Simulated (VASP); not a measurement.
MoS2:

```
Mo S
1.0
     1.58759    0.91660    6.19394
    -1.58759    0.91660    6.19394
     0.00000   -1.83319    6.19394
Mo S
1 2
Direct
  0.99999 0.99999 0.99999
  0.41700 0.41700 0.41700
  0.24968 0.24968 0.24968
```

Base run:

| Quantity | Value |
| --- | --- |
| Program | VASP 6.6.1 |
| Functional | PBE |
| Dispersion | D3(BJ) |
| Potentials or basis | VASP PAW PBE potentials, release 64 (Mo_sv, S) |
| Cutoff | 520 eV |
| k mesh | 6 × 6 × 6 |
| Occupations | gaussian, width 0.01 eV |
| Spin | no spin polarisation |

Its results: band gap on the k mesh 0.97 eV (least direct gap 1.69 eV); pressure -1.6 GPa; largest force 0.105 eV/Å.

The run is repeated on the same cell with these changes: functional from PBE to r2SCAN; dispersion from D3(BJ) to none. What comes out?

Band gap on the k mesh 1.05 eV (least direct gap 1.80 eV); pressure 1.2 GPa; largest force 0.047 eV/Å.

Several settings changed at once.

Caveats: the PAW data sets were made with another functional, which shifts forces and pressure a little (at least some runs).

A k mesh can miss the band edges.

Wall-clock times with 3 atoms in the input: PBE+D3(BJ) single point, 2.2 min; r2SCAN single point, 9.6 min. They ran on one MPI rank of AMD EPYC 7R43 (Zen 3). Launch command: `mpirun -np 1 vasp_std > vasp.out`. The times give a sense of scale, and aren't a controlled comparison. The hosts were shared, so the times are rough.
